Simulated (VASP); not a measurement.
Input of a VASP 6.6.1 run:

The input POSCAR:

```
Ga4AsN3
1.0
    4.8002853629      0.0000000000      0.0000000000
    0.0000000000      4.8002853629      0.0000000000
    0.0000000000      0.0000000000      4.8002853629
N Ga As
3 4 1
Direct
    0.5000000000      0.0000000000      0.0000000000
    0.0000000000      0.5000000000      0.0000000000
    0.0000000000      0.0000000000      0.5000000000
    0.2269913529      0.7730086471      0.7730086471
    0.7730086471      0.2269913529      0.7730086471
    0.7730086471      0.7730086471      0.2269913529
    0.2269913529      0.2269913529      0.2269913529
    0.5000000000      0.5000000000      0.5000000000
```

The input INCAR.step1:

```
SYSTEM = Ga4AsN3
PREC = Accurate ; ENCUT = 520
EDIFF = 1E-5 ; ISMEAR = -1
SIGMA = 0.02 ; LREAL = .False.
LASPH = .True. ; NELM = 60
ALGO = Normal ; ISIF = 2
LWAVE = .True. ; LCHARG = .False.
GGA = PE ; NBANDS = 46
KPAR = 4
```

The input INCAR.step2:

```
SYSTEM = Ga4AsN3
PREC = Accurate ; ENCUT = 520
EDIFF = 1E-6 ; ISMEAR = -1
SIGMA = 0.02 ; LREAL = .False.
LASPH = .True. ; NELM = 60
ALGO = Normal ; ISIF = 2
LWAVE = .False. ; LCHARG = .False.
GGA = PE ; LHFCALC = .True.
HFSCREEN = 0.2079 ; PRECFOCK = Fast
ISTART = 1 ; NBANDS = 46
KPAR = 4
```

File KPOINTS:

```
Automatic mesh
0
Gamma
  4 4 4
  0 0 0
```

Potentials or basis: VASP PAW PBE potentials, release 64 (N, Ga_d, As).

Run with:

```sh
$ cat potpaw_PBE.64/N/POTCAR potpaw_PBE.64/Ga_d/POTCAR potpaw_PBE.64/As/POTCAR > POTCAR
$ cp INCAR.step1 INCAR
$ mpirun -np 4 vasp_std > vasp.out
$ cp INCAR.step2 INCAR
$ mpirun -np 4 vasp_std > vasp.out
```

Q: Estimate the band gap on the k mesh.

A: Zero (filled and empty bands touch).

Q: What does it give for the pressure?

A: 0.3 GPa.

Forces on the atoms (eV/Å):
```
N    0.000  0.000  0.000
N    0.000  0.000  0.000
N    0.000  0.000  0.000
Ga  -0.033  0.033  0.033
Ga   0.033 -0.033  0.033
Ga   0.033  0.033 -0.033
Ga  -0.033 -0.033 -0.033
As   0.000  0.000  0.000
```

Caveat: the PAW data sets were made with another functional, which shifts forces and pressure a little.

Timing: the HSE06 single point behind this (8 atoms in its input) took 24 min (wall time) on 4 MPI ranks of Intel Xeon Platinum 8488C (Sapphire Rapids). The host was shared, so the time is rough.
